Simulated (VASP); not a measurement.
# GdB2Rh3 in VASP: settings compared

The runs below take GdB2Rh3 through single point, with PBE, LDA.

Program: VASP 6.6.1. These are calculated values, not measurements. Logs are shortened: lines on timing, memory, paths and dates and some standing lists are left out, and cuts for length are marked.

### 1 The cell of the first run

The cell holds a disordered packing, 6 atoms: a = 4.530 Å, b = 4.359 Å, c = 4.311 Å, α = 82.20°, β = 83.38°, γ = 73.19°.

### 2 Single point, PBE, collinear spin, ferromagnetic start

File INCAR:

```
PREC = Accurate ; ENCUT = 520
EDIFF = 1E-6 ; ISMEAR = -1
SIGMA = 0.1 ; LREAL = False
LASPH = True ; NELM = 150
ALGO = Normal ; ISIF = 2
LWAVE = False ; LCHARG = False
ISPIN = 2 ; MAGMOM = 0 0 6.8 0 0 0
LORBIT = 11 ; LMAXMIX = 6
GGA = PE ; NBANDS = 48
```

File KPOINTS:

```
Automatic mesh
0
Gamma
  4 4 4
  0.5 0.5 0
```

File POSCAR:

```
GdB2Rh3
1.0
    4.4315630000      0.9300730000      0.1431460000
    0.3677280000      4.2560890000      0.8673400000
    0.4350500000     -0.3104370000      4.2775520000
B Gd Rh
2 1 3
Direct
    0.6504190000      0.4167550000      0.9381300000
    0.8063110000      0.7424500000      0.8499530000
    0.1313710000      0.0925100000      0.7121520000
    0.5410230000      0.4654220000      0.4689420000
    0.5119630000      0.0285930000      0.1778110000
    0.0301580000      0.7021970000      0.2793170000
```

Potentials or basis: VASP PAW PBE potentials, release 64 (B, Gd, Rh_pv).

Launch:

```
> cat potpaw_PBE.64/B/POTCAR potpaw_PBE.64/Gd/POTCAR potpaw_PBE.64/Rh_pv/POTCAR > POTCAR
> mpirun -np 1 vasp_std > vasp.out
```

OUTCAR:

```text
PREC = Accurate
   ENCUT = 520
   EDIFF = 1E-6
   ISMEAR = -1
   LREAL = False
   LASPH = True
   NELM = 150
   ISIF = 2
   ISPIN = 2
   LORBIT = 11
   GGA = PE

 ion  position               nearest neighbor table
   1  0.650  0.417  0.938-   2 1.74   5 2.08   4 2.11   4 2.31   3 2.41
   2  0.806  0.742  0.850-   1 1.74   5 2.10   6 2.17   3 2.39   6 2.56   4 2.73
   3  0.131  0.093  0.712-   2 2.39   1 2.41   5 2.71   5 2.73   4 2.83   6 2.85   6 2.85   4 2.93
                             6 2.98   4 3.07   5 3.31
   4  0.541  0.465  0.469-   1 2.11   1 2.31   6 2.43   5 2.46   5 2.58   6 2.71   2 2.73   3 2.83
                             3 2.93   3 3.07
   5  0.512  0.029  0.178-   1 2.08   2 2.10   6 2.42   4 2.46   4 2.58   3 2.71   3 2.73   6 2.90
                             6 3.16   3 3.31
   6  0.030  0.702  0.279-   2 2.17   5 2.42   4 2.43   2 2.56   4 2.71   3 2.85   3 2.85   5 2.90
                             3 2.98   5 3.16

  LATTYP: Found a triclinic cell.
 ALAT       =     4.3591049693
 B/A-ratio  =     1.2160968193
 C/A-ratio  =     0.9889211078
 COS(alpha) =     0.0130092545
 COS(beta)  =     0.1356387051
 COS(gamma) =     0.5751057170

  Lattice vectors:

 A1 = (   0.3677280000,   4.2560890000,   0.8673400000)
 A2 = (  -4.0638350000,   3.3260160000,   0.7241940000)
 A3 = (   0.4350500000,  -0.3104370000,   4.2775520000)

Analysis of symmetry for initial positions (statically):
=====================================================================
 Subroutine PRICEL returns:
 Original cell was already a primitive cell.

 Routine SETGRP: Setting up the symmetry group for a
 triclinic supercell.

 Subroutine GETGRP returns: Found  1 space group operations
 (whereof  1 operations were pure point group operations)
 out of a pool of  2 trial point group operations.

The static configuration has the point symmetry C_1 .

Analysis of symmetry for dynamics (positions and initial velocities):
=====================================================================
 Subroutine PRICEL returns:
 Original cell was already a primitive cell.

 Routine SETGRP: Setting up the symmetry group for a
 triclinic supercell.

 Subroutine GETGRP returns: Found  1 space group operations
 (whereof  1 operations were pure point group operations)
 out of a pool of  2 trial point group operations.

The dynamic configuration has the point symmetry C_1 .

Analysis of structural, dynamic, and magnetic symmetry:
=====================================================================
 Subroutine PRICEL returns:
 Original cell was already a primitive cell.

 Routine SETGRP: Setting up the symmetry group for a
 triclinic supercell.

 Subroutine GETGRP returns: Found  1 space group operations
 (whereof  1 operations were pure point group operations)
 out of a pool of  2 trial point group operations.

The overall configuration has the point symmetry C_1 .

 Subroutine INISYM returns: Found  1 space group operations
 (whereof  1 operations are pure point group operations),
 and found     1 'primitive' translations

----------------------------------------------------------------------------------------

                                     Primitive cell

  volume of cell :      80.4792

  direct lattice vectors                    reciprocal lattice vectors
     4.431563000  0.930073000  0.143146000     0.229561009 -0.014856494 -0.024425775
     0.367728000  4.256089000  0.867340000    -0.049986472  0.234768179  0.022121845
     0.435050000 -0.310437000  4.277552000     0.002453395 -0.047105724  0.230110421

  length of vectors
     4.530372742  4.359104969  4.310810915     0.231334370  0.241047965  0.234895241

  position of ions in fractional coordinates (direct lattice)
     0.650419000  0.416755000  0.938130000
     0.806311000  0.742450000  0.849953000
     0.131371000  0.092510000  0.712152000
     0.541023000  0.465422000  0.468942000
     0.511963000  0.028593000  0.177811000
     0.030158000  0.702197000  0.279317000

  ion indices of the primitive-cell ions
   primitive index   ion index
                 1           1
                 2           2
                 3           3
                 4           4
[... 32 lines left out ...]
  0.375000  0.125000 -0.000000      2.000000
 -0.375000  0.125000  0.000000      2.000000
 -0.125000  0.125000  0.000000      2.000000
  0.125000  0.375000  0.000000      2.000000
  0.375000  0.375000  0.000000      2.000000
[... 16 lines left out ...]
 -0.375000 -0.125000  0.250000      2.000000
 -0.125000 -0.125000  0.250000      2.000000
 [... further k-points ...]
   k-points           NKPTS =     32   k-points in BZ     NKDIM =     32   number of bands    NBANDS=     48
   number of dos      NEDOS =    301   number of ions     NIONS =      6
   total plane-waves  NPLWV =  36864
   dimension x,y,z NGX =    36 NGY =   32 NGZ =   32
   dimension x,y,z NGXF=    72 NGYF=   64 NGZF=   64
   ions per type =               2   1   3
   NGX,Y,Z   is equivalent  to a cutoff of  13.21, 12.20, 12.34 a.u.
   NGXF,Y,Z  is equivalent  to a cutoff of  26.42, 24.41, 24.68 a.u.
 SYSTEM =  unknown system
   PREC   = accura    normal or accurate (medium, high low for compatibility)
   ISTART =      0    job   : 0-new  1-cont  2-samecut
   ICHARG =      2    charge: 1-file 2-atom 10-const
   ISPIN  =      2    spin polarized calculation?
   LNONCOLLINEAR =      F non collinear calculations
   LSORBIT =      F    spin-orbit coupling
   LASPH  =      T    aspherical Exc in radial PAW
   ENCUT  =  520.0 eV  38.22 Ry    6.18 a.u.   8.42  8.11  8.02*2*pi/ulx,y,z
   NELM   =    150;   NELMIN=  2; NELMDL= -5     # of ELM steps
   EDIFF  = 0.1E-05   stopping-criterion for ELM
   LREAL  =      F    real-space projection
[... 7 lines left out ...]
   TEBEG  =    0.0;   TEEND  =   0.0 temperature during run
   PSTRESS=    0.0 pullay stress
   NELECT =      69.0000    total number of electrons
   NUPDOWN=      -1.0000    fix difference up-down
   EMIN   =  10.00;   EMAX   =-10.00  energy-range for DOS
   EFERMI =   0.00;   METHOD = LEGACY
   ISMEAR =    -1;   SIGMA  =   0.10  broadening in eV -4-tet -1-fermi 0-gaus
   EFERMI_NEDOS =   21; number of points for ismear=-14 and -15
   IALGO  =     38    algorithm
   IMIX   =      4    mixing-type and parameters
     AMIX     =   0.40;   BMIX     =  1.00
     AMIX_MAG =   1.60;   BMIX_MAG =  1.00
  volume/ion in A,a.u.               =      13.41        90.52
  Fermi-wavevector in a.u.,A,eV,Ry     =   1.555237  2.938972 32.909254  2.418762
  Thomas-Fermi vector in A             =   2.659207
   LORBIT       =     11    0 simple, 1 ext, 2 COOP (PROOUT), +10 PAW based schemes
   GGA     = PE    functional components
   LHFCALC =     F    Hartree Fock is set to
   AEXX    =    0.0000 exact exchange contribution
   IVDW    =     0    specifies the selected vdW correction
   LEPSILON=     F    determine dielectric tensor
   LRPA    =     F    only Hartree local field effects (RPA)
 spin polarized calculation
  energy-cutoff  :      520.00
  volume of cell :       80.48
 maximum number of plane-waves:      2181
 NGX is ok and might be reduce to    36

 number of electron      69.0000009 magnetization       6.9730871

 Free energy of the ion-electron system (eV)
  ---------------------------------------------------
  ext. energy  EPLUGINS =         0.00000000
  ---------------------------------------------------
  free energy    TOTEN  =       -45.84557858 eV

  energy without entropy =      -45.69498282  energy(sigma->0) =      -45.77028070

 E-fermi :   8.3387     XC(G=0): -12.7504

 val. band max:        8.3342933766   @ k =   0.3750  -0.3750   0.2500
 cond. band min:       8.3440685405   @ k =  -0.1250  -0.3750   0.2500
 fundamental gap:      0.0097751639
 Fermi energy:         8.3386537234

 spin component 1

 k-point     1 :       0.1250    0.1250    0.0000
  band No.  band energies     occupation
      1     -38.5885      1.00000
      2     -38.4307      1.00000
      3     -38.2221      1.00000
      4     -38.1520      1.00000
      5     -37.9527      1.00000
      6     -37.8916      1.00000
[... 1165 lines left out ...]
     45      13.4547      0.00000
     46      13.9554      0.00000

 [... further k-points ...]

 spin component 2

 k-point     1 :       0.1250    0.1250    0.0000
  band No.  band energies     occupation
      1     -38.5930      1.00000
      2     -38.4386      1.00000
      3     -38.2253      1.00000
      4     -38.1637      1.00000
      5     -37.9597      1.00000
      6     -37.8957      1.00000
[... 1165 lines left out ...]
     45      13.8541      0.00000
     46      14.4899      0.00000

 [... further k-points ...]

 [bands above 46 left out]

------------------------ aborting loop because EDIFF is reached ----------------------------------------

  FORCE on cell =-STRESS in cart. coord.  units (eV):
  Direction    XX          YY          ZZ          XY          YZ          ZX
  --------------------------------------------------------------------------------------
  -------------------------------------------------------------------------------------
  Total       15.6060305      9.2285316      4.2303852     -1.9082503     -0.2611735      1.0036550
  in kB      310.6841851    183.7212113     84.2183262    -37.9893652     -5.1994309     19.9807216
  external PRESSURE =     192.8745742 kB  Pullay stress =       0.0000000 kB

 VOLUME and BASIS-vectors are now :
 -----------------------------------------------------------------------------
  energy-cutoff  :      520.00
  volume of cell :       80.48
      direct lattice vectors                 reciprocal lattice vectors
     4.431563000  0.930073000  0.143146000     0.229561009 -0.014856494 -0.024425775
     0.367728000  4.256089000  0.867340000    -0.049986472  0.234768179  0.022121845
     0.435050000 -0.310437000  4.277552000     0.002453395 -0.047105724  0.230110421

 POSITION                                       TOTAL-FORCE (eV/Angst)
 -----------------------------------------------------------------------------------
      3.44376      2.08745      4.46747        -1.761703      1.400770      1.265073
      4.21601      3.64600      4.39509        -0.910717     -2.485946     -1.079431
      0.92602      0.29484      3.14531         1.326820      0.703530      0.260147
      2.77274      2.33849      2.48705         2.528589      0.845111      1.698322
      2.35667      0.54266      0.85868        -1.550344      0.979172     -1.966478
      0.51338      2.92995      1.80815         0.367356     -1.442637     -0.177634
 -----------------------------------------------------------------------------------
    total drift:                                0.000098      0.000330     -0.000457

  FREE ENERGIE OF THE ION-ELECTRON SYSTEM (eV)
  ---------------------------------------------------
  free  energy   TOTEN  =       -45.8455785844 eV

  energy  without entropy=      -45.6949828172  energy(sigma->0) =      -45.77028070

 total charge

# of ion       s       p       d       f       tot
--------------------------------------------------
    1        0.738   1.073   0.000   0.000   1.811
    2        0.721   1.049   0.000   0.000   1.769
    3        2.062   5.621   0.705   7.029  15.417
    4        0.447   6.276   7.314   0.000  14.038
    5        0.465   6.318   7.343   0.000  14.126
    6        0.413   6.261   7.264   0.000  13.938
--------------------------------------------------
tot          4.846  26.598  22.627   7.029  61.100

 magnetization (x)

# of ion       s       p       d       f       tot
--------------------------------------------------
    1       -0.003  -0.003   0.000   0.000  -0.006
    2       -0.005  -0.008   0.000   0.000  -0.013
    3        0.002  -0.071   0.080   6.745   6.755
    4       -0.001   0.004  -0.028   0.000  -0.025
    5        0.001   0.003  -0.009   0.000  -0.005
    6        0.001   0.004   0.004   0.000   0.008
--------------------------------------------------
tot         -0.005  -0.071   0.047   6.745   6.715
```

Wall time 5.1 min (1 thread of Intel Xeon 8481C, shared host); peak memory 0.36 GiB.

Results:

| Property | Result |
| --- | --- |
| Free energy | -45.8456 eV |
| Pressure | 19.3 GPa |
| Largest force | 3.161 eV/Å |
| Band gap on the k mesh | zero (filled and empty bands overlap) |
| Net moment | 6.97 μB per cell |
| Site moments | B -0.01; Gd +6.75; Rh -0.03, -0.01, +0.01 μB |
| Valence electrons inside the program's atomic spheres | B 1.81, 1.77; Gd 15.42; Rh 14.04, 14.13, 13.94 |

Forces on the atoms (eV/Å):
```
B   -1.762  1.401  1.265
B   -0.911 -2.486 -1.079
Gd   1.327  0.704  0.260
Rh   2.529  0.845  1.698
Rh  -1.550  0.979 -1.966
Rh   0.367 -1.443 -0.178
```

Levels at points of the mesh, in eV from the Fermi level:
Spin up:
```tsv
k point	band 35	band 36	band 37	band 38	band 39	band 40	band 41	band 42
(0.12, 0.12, 0.00)	-1.14	-0.94	-0.55	0.07	0.61	1.25	1.76	2.76
```
Spin down:
| k point | band 28 | band 29 | band 30 | band 31 | band 32 | band 33 | band 34 | band 35 |
| --- | --- | --- | --- | --- | --- | --- | --- | --- |
| (0.12, 0.12, 0.00) | -1.15 | -0.96 | -0.57 | 0.06 | 0.61 | 0.91 | 1.54 | 1.64 |

Caveat: the k points lie up to 0.38 Å⁻¹ apart; spin-orbit coupling is left out, which moves the levels of the heavy elements; semilocal functionals describe open f shells poorly, which spoils levels, moments and volumes.

### 3 Single point, LDA, collinear spin, ferromagnetic start

File INCAR:

```
SYSTEM = GdB2Rh3
PREC = Accurate
ENCUT = 520
EDIFF = 1E-6
ISMEAR = -1
SIGMA = 0.1
LREAL = .False.
LASPH = .True.
NELM = 150
ALGO = Normal
ISIF = 2
LWAVE = .False.
LCHARG = .False.
ISPIN = 2
MAGMOM = 0 0 6.8 0 0 0
LORBIT = 11
LMAXMIX = 6
GGA = CA
NBANDS = 48
```

KPOINTS is that of step 2.

POSCAR is that of step 2.

Potentials or basis: VASP PAW PBE potentials, release 64 (B, Gd, Rh_pv).

Launch:

```
> cat potpaw_PBE.64/B/POTCAR potpaw_PBE.64/Gd/POTCAR potpaw_PBE.64/Rh_pv/POTCAR > POTCAR
> mpirun -np 1 vasp_std > vasp.out
```

Wall time 5.3 min (1 thread of Intel Xeon 8481C, shared host); peak memory 0.32 GiB.

The run converged. Its results:

```yaml
Free_energy: -51.7621 eV
Pressure: 7.7 GPa
Largest_force: 2.906 eV/Å
Net_moment: 6.94 μB per cell
Site_moments: B -0.01; Gd +6.74; Rh -0.02, +0.00, +0.01 μB
Valence_electrons_inside_the_program's_atomic_spheres: B 1.79, 1.75; Gd 15.40; Rh 14.03, 14.12, 13.93
```

Forces in eV/Å, atoms in the order of the input:
```
B   -1.788  1.263  1.232
B   -0.894 -2.401 -0.896
Gd   1.378  0.694  0.143
Rh   2.340  0.919  1.457
Rh  -1.351  0.899 -1.830
Rh   0.314 -1.375 -0.105
```

Stress tensor (GPa, compression positive):
```
19.00 -4.05  1.48
-4.05  7.18 -0.29
 1.48 -0.29 -3.04
```

Levels at points of the mesh, in eV from the Fermi level:
Spin up:
| k point | band 35 | band 36 | band 37 | band 38 | band 39 | band 40 | band 41 | band 42 |
| --- | --- | --- | --- | --- | --- | --- | --- | --- |
| (0.12, 0.12, 0.00) | -1.13 | -0.94 | -0.54 | 0.09 | 0.62 | 1.27 | 1.77 | 2.76 |
Spin down:
```tsv
k point	band 29	band 30	band 31	band 32	band 33	band 34
(0.12, 0.12, 0.00)	-0.95	-0.56	0.06	0.58	0.84	1.36
```

Caveat: the k points lie up to 0.38 Å⁻¹ apart; the PAW data sets were made with another functional, which shifts forces and pressure a little; spin-orbit coupling is left out, which moves the levels of the heavy elements; semilocal functionals describe open f shells poorly, which spoils levels, moments and volumes.
